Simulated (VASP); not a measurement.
Here is a VASP 6.6.1 calculation.

File INCAR:

```
  PREC = Accurate
  ENCUT = 520
  EDIFF = 1E-7
  ISMEAR = 0
  SIGMA = 0.02
  LREAL = False
  LASPH = True
  NELM = 150
  ALGO = Normal
  ISIF = 2
  LWAVE = False
  LCHARG = False
  LNONCOLLINEAR = True
  MAGMOM = 0 0 0 0 0 0 0 0 0 0 0 0 0 0 0 0 0 0
  LORBIT = 11
  LSORBIT = True
  GGA_COMPAT = False
  LORBMOM = True
  LMAXMIX = 4
  GGA = PE
  NBANDS = 68
  KPAR = 4
```

The input KPOINTS:

```
Automatic mesh
0
Gamma
  12 12 2
```

Contents of POSCAR:

```
MoS2
1.0
    3.1850687705      0.0000000029      0.0000000000
   -1.5925343877      2.7583504666      0.0000000000
    0.0000000000      0.0000000000     14.8079969996
Mo S
2 4
Direct
    0.6666666667      0.3333333333      0.2500000000
    0.3333333333      0.6666666667      0.7500000000
    0.6666666667      0.3333333333      0.6444803676
    0.3333333333      0.6666666667      0.3555196324
    0.6666666667      0.3333333333      0.8555196324
    0.3333333333      0.6666666667      0.1444803676
```

Potentials or basis: VASP PAW PBE potentials, release 64 (Mo_sv, S).

Launch:

```sh
$ cat potpaw_PBE.64/Mo_sv/POTCAR potpaw_PBE.64/S/POTCAR > POTCAR
$ mpirun -np 4 vasp_ncl > vasp.out
```

(1) Predict the pressure.

(2) What does it give for the net moment?

(3) Predict the largest force.

Results:

(1) -0.1 GPa.

(2) 0.00 μB per cell.

(3) 0.008 eV/Å.

Caveat: this functional lacks dispersion, which binds layers or chains, so the pressure and a relaxed spacing across them are unreliable.

Timing: the PBE single point with spin-orbit coupling behind this (6 atoms in its input) took 5.9 min of wall time on 4 MPI ranks of virtual AMD Turin. The host was shared with other jobs.
